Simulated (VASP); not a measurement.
# YMo (Pm-3m) in VASP: further runs

YMo is run at these levels: r2SCAN; tasks: single point.

Program: VASP 6.6.1. These are calculated values, not measurements. Logs are shortened: lines on timing, memory, paths and dates and some standing lists are left out, and cuts for length are marked.

### Step 1. The cell of the first run

It takes space group Pm-3m (No. 221, cubic). The conventional cell has a = 3.560 Å, b = 3.560 Å, c = 3.560 Å, α = 90.00°, β = 90.00°, γ = 90.00°. Within 4.1 Å of Mo (site symmetry m-3m) lie 8 Y at 3.08 Å and 6 Mo at 3.56 Å. Y (site symmetry m-3m) has 8 Mo at 3.08 Å and 6 Y at 3.56 Å within 4.1 Å.

### Step 2. Single point, r2SCAN

POSCAR reads:

```
YMo
1.0
    3.5599570000      0.0000000000      0.0000000000
    0.0000000000      3.5599570000      0.0000000000
    0.0000000000      0.0000000000      3.5599570000
Mo Y
1 1
Direct
    0.0000000000      0.0000000000      0.0000000000
    0.5000000000      0.5000000000      0.5000000000
```

INCAR.step1 reads:

```
SYSTEM = YMo
ALGO = Normal
EDIFF = 1E-5
ENCUT = 550
GGA = PE
GGA_COMPAT = .FALSE.
ISMEAR = -1
LASPH = .TRUE.
LCHARG = .FALSE.
LREAL = .FALSE.
LWAVE = .TRUE.
NBANDS = 20
NELM = 120
PREC = Accurate
SIGMA = 0.0126
```

INCAR.step2 reads:

```
SYSTEM = YMo
ALGO = Normal
EDIFF = 1E-6
ENCUT = 550
GGA_COMPAT = .FALSE.
ISIF = 2
ISMEAR = -1
ISTART = 1
LASPH = .TRUE.
LCHARG = .FALSE.
LMIXTAU = .TRUE.
LREAL = .FALSE.
LWAVE = .FALSE.
METAGGA = R2SCAN
NBANDS = 20
NELM = 120
PREC = Accurate
SIGMA = 0.0126
```

KPOINTS reads:

```
k-points
0
G
  5 5 5
  0 0 0
```

Potentials or basis: VASP PAW PBE potentials, release 64 (Mo_sv, Y_sv).

Command:

```console
$ cat potpaw_PBE.64/Mo_sv/POTCAR potpaw_PBE.64/Y_sv/POTCAR > POTCAR
$ cp INCAR.step1 INCAR
$ mpirun -np 1 vasp_std > vasp.out
$ cp INCAR.step2 INCAR
$ mpirun -np 1 vasp_std > vasp.out
```

OUTCAR:

```text
SYSTEM = YMo
   EDIFF = 1E-6
   ENCUT = 550
   ISIF = 2
   ISMEAR = -1
   ISTART = 1
   LASPH = .TRUE.
   LREAL = .FALSE.
   METAGGA = R2SCAN
   NELM = 120
   PREC = Accurate

 ion  position               nearest neighbor table
   1  0.000  0.000  0.000-   2 3.08   2 3.08   2 3.08   2 3.08   2 3.08   2 3.08   2 3.08   2 3.08

   2  0.500  0.500  0.500-   1 3.08   1 3.08   1 3.08   1 3.08   1 3.08   1 3.08   1 3.08   1 3.08

  LATTYP: Found a simple cubic cell.
 ALAT       =     3.5599570000

  Lattice vectors:

 A1 = (   3.5599570000,   0.0000000000,   0.0000000000)
 A2 = (   0.0000000000,   3.5599570000,   0.0000000000)
 A3 = (   0.0000000000,   0.0000000000,   3.5599570000)

Analysis of symmetry for initial positions (statically):
=====================================================================
 Subroutine PRICEL returns:
 Original cell was already a primitive cell.

 Routine SETGRP: Setting up the symmetry group for a
 simple cubic supercell.

 Subroutine GETGRP returns: Found 48 space group operations
 (whereof 48 operations were pure point group operations)
 out of a pool of 48 trial point group operations.

The static configuration has the point symmetry O_h .

Analysis of symmetry for dynamics (positions and initial velocities):
=====================================================================
 Subroutine PRICEL returns:
 Original cell was already a primitive cell.

 Routine SETGRP: Setting up the symmetry group for a
 simple cubic supercell.

 Subroutine GETGRP returns: Found 48 space group operations
 (whereof 48 operations were pure point group operations)
 out of a pool of 48 trial point group operations.

The dynamic configuration has the point symmetry O_h .

 Subroutine INISYM returns: Found 48 space group operations
 (whereof 48 operations are pure point group operations),
 and found     1 'primitive' translations

----------------------------------------------------------------------------------------

                                     Primitive cell

  volume of cell :      45.1164

  direct lattice vectors                    reciprocal lattice vectors
     3.559957000  0.000000000  0.000000000     0.280902269  0.000000000  0.000000000
     0.000000000  3.559957000  0.000000000     0.000000000  0.280902269  0.000000000
     0.000000000  0.000000000  3.559957000     0.000000000  0.000000000  0.280902269

  length of vectors
     3.559957000  3.559957000  3.559957000     0.280902269  0.280902269  0.280902269

  position of ions in fractional coordinates (direct lattice)
     0.000000000  0.000000000  0.000000000
     0.500000000  0.500000000  0.500000000

  ion indices of the primitive-cell ions
   primitive index   ion index
                 1           1
                 2           2

----------------------------------------------------------------------------------------

 KPOINTS: k-points

Automatic generation of k-mesh.
 Grid dimensions read from file:
 generate k-points for:    5    5    5

 Generating k-lattice:

  Cartesian coordinates                     Fractional coordinates (reciprocal lattice)
     0.056180454  0.000000000  0.000000000     0.200000000  0.000000000  0.000000000
     0.000000000  0.056180454  0.000000000     0.000000000  0.200000000  0.000000000
     0.000000000  0.000000000  0.056180454     0.000000000  0.000000000  0.200000000

  Length of vectors
     0.056180454  0.056180454  0.056180454

  Shift w.r.t. Gamma in fractional coordinates (k-lattice)
     0.000000000  0.000000000  0.000000000

 Subroutine IBZKPT returns following result:
 ===========================================

 Found     10 irreducible k-points:

 Following reciprocal coordinates:
            Coordinates               Weight
  0.000000  0.000000  0.000000      1.000000
  0.200000  0.000000  0.000000      6.000000
  0.400000  0.000000  0.000000      6.000000
  0.200000  0.200000  0.000000     12.000000
  0.400000  0.200000  0.000000     24.000000
  0.400000  0.400000  0.000000     12.000000
  0.200000  0.200000  0.200000      8.000000
  0.400000  0.200000  0.200000     24.000000
  0.400000  0.400000  0.200000     24.000000
  0.400000  0.400000  0.400000      8.000000
   k-points           NKPTS =     10   k-points in BZ     NKDIM =     10   number of bands    NBANDS=     20
   number of dos      NEDOS =    301   number of ions     NIONS =      2
   total plane-waves  NPLWV =  21952
   dimension x,y,z NGX =    28 NGY =   28 NGZ =   28
   dimension x,y,z NGXF=    56 NGYF=   56 NGZF=   56
   ions per type =               1   1
   NGX,Y,Z   is equivalent  to a cutoff of  13.08, 13.08, 13.08 a.u.
   NGXF,Y,Z  is equivalent  to a cutoff of  26.15, 26.15, 26.15 a.u.
 SYSTEM =  YMo
   PREC   = accura    normal or accurate (medium, high low for compatibility)
   ISTART =      1    job   : 0-new  1-cont  2-samecut
   ICHARG =      0    charge: 1-file 2-atom 10-const
   ISPIN  =      1    spin polarized calculation?
   LNONCOLLINEAR =      F non collinear calculations
   LSORBIT =      F    spin-orbit coupling
   LASPH  =      T    aspherical Exc in radial PAW
   ENCUT  =  550.0 eV  40.42 Ry    6.36 a.u.   6.81  6.81  6.81*2*pi/ulx,y,z
   NELM   =    120;   NELMIN=  2; NELMDL=  0     # of ELM steps
   EDIFF  = 0.1E-05   stopping-criterion for ELM
   LREAL  =      F    real-space projection
   EDIFFG = 0.1E-04   stopping-criterion for IOM
   NSW    =      0    number of steps for IOM
   IBRION =     -1    ionic relax: 0-MD 1-quasi-New 2-CG
   NFREE  =      0    steps in history (QN), initial steepest desc. (CG)
   ISIF   =      2    stress and relaxation
   ISYM   =      2    0-nonsym 1-usesym 2-fastsym
   POTIM  = 0.5000    time-step for ionic-motion
   TEBEG  =    0.0;   TEEND  =   0.0 temperature during run
   PSTRESS=    0.0 pullay stress
   NELECT =      25.0000    total number of electrons
   NUPDOWN=      -1.0000    fix difference up-down
   EMIN   =  10.00;   EMAX   =-10.00  energy-range for DOS
   EFERMI =   0.00;   METHOD = LEGACY
   ISMEAR =    -1;   SIGMA  =   0.01  broadening in eV -4-tet -1-fermi 0-gaus
   EFERMI_NEDOS =   21; number of points for ismear=-14 and -15
   IALGO  =     38    algorithm
   IMIX   =      4    mixing-type and parameters
     AMIX     =   0.40;   BMIX     =  1.00
     AMIX_MAG =   1.60;   BMIX_MAG =  1.00
  volume/ion in A,a.u.               =      22.56       152.23
  Fermi-wavevector in a.u.,A,eV,Ry     =   1.344653  2.541025 24.600565  1.808090
  Thomas-Fermi vector in A             =   2.472629
   LORBIT       =      0    0 simple, 1 ext, 2 COOP (PROOUT), +10 PAW based schemes
   METAGGA = R2SCAN    functional components
   LHFCALC =     F    Hartree Fock is set to
   AEXX    =    0.0000 exact exchange contribution
   IVDW    =     0    specifies the selected vdW correction
   LEPSILON=     F    determine dielectric tensor
   LRPA    =     F    only Hartree local field effects (RPA)
 non-spin polarized calculation
  energy-cutoff  :      550.00
  volume of cell :       45.12
 maximum number of plane-waves:      1357
 NGX is ok and might be reduce to    28

 number of electron      25.0000002 magnetization

 Free energy of the ion-electron system (eV)
  ---------------------------------------------------
  ext. energy  EPLUGINS =         0.00000000
  ---------------------------------------------------
  free energy    TOTEN  =       -44.77185965 eV

  energy without entropy =      -44.76801020  energy(sigma->0) =      -44.76993492

 E-fermi :   6.0245     XC(G=0): -12.0231

 val. band max:        6.0104708537   @ k =   0.4000   0.2000   0.2000
 cond. band min:       6.0532494405   @ k =   0.2000   0.2000   0.0000
 fundamental gap:      0.0427785869
 Fermi energy:         6.0245302330

 k-point     1 :       0.0000    0.0000    0.0000
  band No.  band energies     occupation
      1     -56.1403      2.00000
      2     -36.8174      2.00000
      3     -29.4930      2.00000
      4     -29.4930      2.00000
      5     -29.4930      2.00000
      6     -16.0715      2.00000
[... 12 lines left out ...]
     19      12.8393      0.00000
     20      14.2101      0.00000

 k-point     2 :       0.2000    0.0000    0.0000
  band No.  band energies     occupation
      1     -56.1387      2.00000
      2     -36.8101      2.00000
      3     -29.5160      2.00000
      4     -29.4898      2.00000
      5     -29.4898      2.00000
      6     -16.2167      2.00000
[... 12 lines left out ...]
     19      12.3936      0.00000
     20      12.9314      0.00000

 k-point     3 :       0.4000    0.0000    0.0000
  band No.  band energies     occupation
      1     -56.1360      2.00000
      2     -36.7981      2.00000
      3     -29.5529      2.00000
      4     -29.4845      2.00000
      5     -29.4845      2.00000
      6     -16.4427      2.00000
[... 12 lines left out ...]
     19      11.6587      0.00000
     20      13.0473      0.00000

 k-point     4 :       0.2000    0.2000    0.0000
  band No.  band energies     occupation
      1     -56.1371      2.00000
      2     -36.8014      2.00000
      3     -29.5191      2.00000
      4     -29.5109      2.00000
      5     -29.4867      2.00000
      6     -16.2202      2.00000
[... 12 lines left out ...]
     19      12.7428      0.00000
     20      13.9147      0.00000

 k-point     5 :       0.4000    0.2000    0.0000
  band No.  band energies     occupation
      1     -56.1345      2.00000
      2     -36.7873      2.00000
      3     -29.5557      2.00000
      4     -29.5132      2.00000
      5     -29.4818      2.00000
      6     -16.4126      2.00000
[... 12 lines left out ...]
     19      12.2401      0.00000
     20      13.2808      0.00000

 k-point     6 :       0.4000    0.4000    0.0000
  band No.  band energies     occupation
      1     -56.1319      2.00000
      2     -36.7697      2.00000
      3     -29.5614      2.00000
      4     -29.5582      2.00000
      5     -29.4776      2.00000
      6     -16.3693      2.00000
[... 12 lines left out ...]
     19      12.8361      0.00000
     20      13.1276      0.00000

 k-point     7 :       0.2000    0.2000    0.2000
  band No.  band energies     occupation
      1     -56.1355      2.00000
      2     -36.7920      2.00000
      3     -29.5154      2.00000
      4     -29.5154      2.00000
      5     -29.5088      2.00000
      6     -16.2066      2.00000
[... 12 lines left out ...]
     19      10.7908      0.00000
     20      16.1325      0.00000

 k-point     8 :       0.4000    0.2000    0.2000
  band No.  band energies     occupation
      1     -56.1329      2.00000
      2     -36.7769      2.00000
      3     -29.5558      2.00000
      4     -29.5112      2.00000
      5     -29.5094      2.00000
      6     -16.3918      2.00000
[... 12 lines left out ...]
     19      11.9560      0.00000
     20      14.4124      0.00000

 k-point     9 :       0.4000    0.4000    0.2000
  band No.  band energies     occupation
      1     -56.1304      2.00000
      2     -36.7600      2.00000
      3     -29.5569      2.00000
      4     -29.5552      2.00000
      5     -29.5053      2.00000
      6     -16.3617      2.00000
[... 12 lines left out ...]
     19      12.9874      0.00000
     20      14.7407      0.00000

 k-point    10 :       0.4000    0.4000    0.4000
  band No.  band energies     occupation
      1     -56.1279      2.00000
      2     -36.7442      2.00000
      3     -29.5507      2.00000
      4     -29.5496      2.00000
      5     -29.5496      2.00000
      6     -16.3539      2.00000
[... 12 lines left out ...]
     19      13.5015      0.00000
     20      14.7743      0.00000

------------------------ aborting loop because EDIFF is reached ----------------------------------------

  FORCE on cell =-STRESS in cart. coord.  units (eV):
  Direction    XX          YY          ZZ          XY          YZ          ZX
  --------------------------------------------------------------------------------------
  -------------------------------------------------------------------------------------
  Total       -1.4391469     -1.4391469     -1.4391469     -0.0000000     -0.0000000      0.0000000
  in kB      -51.1071259    -51.1071259    -51.1071259     -0.0000000     -0.0000000      0.0000000
  external PRESSURE =     -51.1071259 kB  Pullay stress =       0.0000000 kB

 VOLUME and BASIS-vectors are now :
 -----------------------------------------------------------------------------
  energy-cutoff  :      550.00
  volume of cell :       45.12
      direct lattice vectors                 reciprocal lattice vectors
     3.559957000  0.000000000  0.000000000     0.280902269  0.000000000  0.000000000
     0.000000000  3.559957000  0.000000000     0.000000000  0.280902269  0.000000000
     0.000000000  0.000000000  3.559957000     0.000000000  0.000000000  0.280902269

 POSITION                                       TOTAL-FORCE (eV/Angst)
 -----------------------------------------------------------------------------------
      0.00000      0.00000      0.00000         0.000000      0.000000      0.000000
      1.77998      1.77998      1.77998         0.000000      0.000000      0.000000
 -----------------------------------------------------------------------------------
    total drift:                               -0.000000      0.000000      0.000000

  FREE ENERGIE OF THE ION-ELECTRON SYSTEM (eV)
  ---------------------------------------------------
  free  energy   TOTEN  =       -44.7718596489 eV

  energy  without entropy=      -44.7680101988  energy(sigma->0) =      -44.76993492
```

It took 75 s on 1 thread of Intel Xeon 8481C, shared host; peak memory 0.18 GiB.

What came out:

| Item | Value |
| --- | --- |
| Free energy | -44.7719 eV |
| Pressure | -5.1 GPa |
| Band gap on the k mesh | zero (an odd number of electrons rules out a gap without spin polarisation) |

Caveat: the cell stands under tension; the PAW data sets were made with another functional, which shifts forces and pressure a little.

### Step 3. Single point, r2SCAN

POSCAR is that of step 2.

INCAR.step1 reads:

```
SYSTEM = YMo
PREC = Accurate
ENCUT = 550
ISMEAR = -1
SIGMA = 0.0126
LREAL = .False.
LASPH = .True.
NELM = 120
ISYM = 0
NBANDS = 20
GGA = PE
ALGO = Normal
EDIFF = 1E-5
LWAVE = .True.
LCHARG = .False.
GGA_COMPAT = .False.
```

INCAR.step2 reads:

```
SYSTEM = YMo
PREC = Accurate
ENCUT = 550
EDIFF = 1E-6
ISMEAR = -1
SIGMA = 0.0126
LREAL = .False.
LASPH = .True.
NELM = 120
ALGO = Normal
ISIF = 2
LWAVE = .False.
LCHARG = .True.
METAGGA = R2SCAN
LMIXTAU = .True.
LELF = .True.
LVHAR = .True.
ISYM = 0
NBANDS = 20
ISTART = 1
GGA_COMPAT = .False.
```

KPOINTS reads:

```
regular mesh
0
Gamma
  5 5 5
  0 0 0
```

Potentials or basis: VASP PAW PBE potentials, release 64 (Mo_sv, Y_sv).

Command:

```console
$ cat potpaw_PBE.64/Mo_sv/POTCAR potpaw_PBE.64/Y_sv/POTCAR > POTCAR
$ cp INCAR.step1 INCAR
$ mpirun -np 1 vasp_std > vasp.out
$ cp INCAR.step2 INCAR
$ mpirun -np 1 vasp_std > vasp.out
```

OUTCAR:

```text
SYSTEM = YMo
   PREC = Accurate
   ENCUT = 550
   EDIFF = 1E-6
   ISMEAR = -1
   LREAL = .False.
   LASPH = .True.
   NELM = 120
   ISIF = 2
   METAGGA = R2SCAN
   ISYM = 0
   ISTART = 1

 ion  position               nearest neighbor table
   1  0.000  0.000  0.000-   2 3.08   2 3.08   2 3.08   2 3.08   2 3.08   2 3.08   2 3.08   2 3.08

   2  0.500  0.500  0.500-   1 3.08   1 3.08   1 3.08   1 3.08   1 3.08   1 3.08   1 3.08   1 3.08

IMPORTANT INFORMATION: All symmetrisations will be switched off!
NOSYMM: (Re-)initialisation of all symmetry stuff for point group C_1.

[... 153 lines left out ...]
      4     -29.4930      2.00000
      5     -29.4930      2.00000
      6     -16.0715      2.00000
[... 541 lines left out ...]
     19      12.2401      0.00000
     20      13.2808      0.00000

 [... further k-points ...]
[... 5 lines left out ...]
  --------------------------------------------------------------------------------------
  -------------------------------------------------------------------------------------
  Total       -1.4391465     -1.4391473     -1.4391467      0.0000000      0.0000000     -0.0000000
  in kB      -51.1071122    -51.1071379    -51.1071180      0.0000005      0.0000002     -0.0000000
  external PRESSURE =     -51.1071227 kB  Pullay stress =       0.0000000 kB

 VOLUME and BASIS-vectors are now :
 -----------------------------------------------------------------------------
  energy-cutoff  :      550.00
  volume of cell :       45.12
      direct lattice vectors                 reciprocal lattice vectors
     3.559957000  0.000000000  0.000000000     0.280902269  0.000000000  0.000000000
     0.000000000  3.559957000  0.000000000     0.000000000  0.280902269  0.000000000
     0.000000000  0.000000000  3.559957000     0.000000000  0.000000000  0.280902269

 POSITION                                       TOTAL-FORCE (eV/Angst)
 -----------------------------------------------------------------------------------
      0.00000      0.00000      0.00000        -0.000000     -0.000000      0.000000
      1.77998      1.77998      1.77998         0.000000      0.000000     -0.000000
 -----------------------------------------------------------------------------------
    total drift:                               -0.000000     -0.000000      0.000000

  FREE ENERGIE OF THE ION-ELECTRON SYSTEM (eV)
  ---------------------------------------------------
  free  energy   TOTEN  =       -44.7718590761 eV

  energy  without entropy=      -44.7680096578  energy(sigma->0) =      -44.76993437
```

OUTCAR.step1:

```text
SYSTEM = YMo
   PREC = Accurate
   ENCUT = 550
   ISMEAR = -1
   LREAL = .False.
   LASPH = .True.
[... 736 lines left out ...]
      0.00000      0.00000      0.00000        -0.000000      0.000003     -0.000001
      1.77998      1.77998      1.77998         0.000000     -0.000003      0.000001
 -----------------------------------------------------------------------------------
    total drift:                                0.000002     -0.000004      0.000006

  FREE ENERGIE OF THE ION-ELECTRON SYSTEM (eV)
  ---------------------------------------------------
  free  energy   TOTEN  =       -15.9860993031 eV

  energy  without entropy=      -15.9824462022  energy(sigma->0) =      -15.98427275
```

It took 2.9 min on 1 thread of Intel Xeon 8481C, shared host; peak memory 0.23 GiB.

Results:

```yaml
Free_energy: -44.7719 eV
Pressure: -5.1 GPa
Band_gap_on_the_k_mesh: zero (an odd number of electrons rules out a gap without spin polarisation)
```

Caveat: the cell stands under tension; the PAW data sets were made with another functional, which shifts forces and pressure a little.

The gap in the log of VASP goes by the Fermi energy; the results here count the filled bands.